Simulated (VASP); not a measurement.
A run of VASP 6.6.1:

The input INCAR:

```
PREC = Accurate
ENCUT = 520
EDIFF = 1E-7
ISMEAR = 0
SIGMA = 0.05
LREAL = False
LASPH = True
NELM = 80
ALGO = Normal
ISIF = 2
LWAVE = False
LCHARG = True
GGA = PS
LELF = True
LVHAR = True
NBANDS = 35
```

KPOINTS

```
regular mesh
0
Gamma
  6 6 8
```

File POSCAR:

```
SnO2
1.0
    4.6495062336      0.0000000000      0.0000000000
    0.0000000000      4.6495062336      0.0000000000
    0.0000000000      0.0000000000      3.1310849569
Sn O
2 4
Direct
    0.0000000000      0.0000000000      0.0000000000
    0.5000000000      0.5000000000      0.5000000000
    0.2471788033      0.3654173315      0.0000000000
    0.2528211967      0.8654173315      0.5000000000
    0.7528211967      0.6345826685      0.0000000000
    0.7471788033      0.1345826685      0.5000000000
```

Potentials or basis: VASP PAW PBE potentials, release 64 (Sn_d, O).

The run is started by

```bash
$ cat potpaw_PBE.64/Sn_d/POTCAR potpaw_PBE.64/O/POTCAR > POTCAR
$ mpirun -np 1 vasp_std > vasp.out
```

Hardware: 1 thread of Intel(R) Xeon(R) Platinum 8259CL CPU @ 2.50GHz (Skylake/Cascade Lake) (shared host).

Question: How long does it take, and how much memory?

Answer: It took 2.8 min on 1 thread of Intel(R) Xeon(R) Platinum 8259CL CPU @ 2.50GHz (Skylake/Cascade Lake), on a shared host, peak memory 0.27 GiB. Counts: scf iterations 15, k points 80.
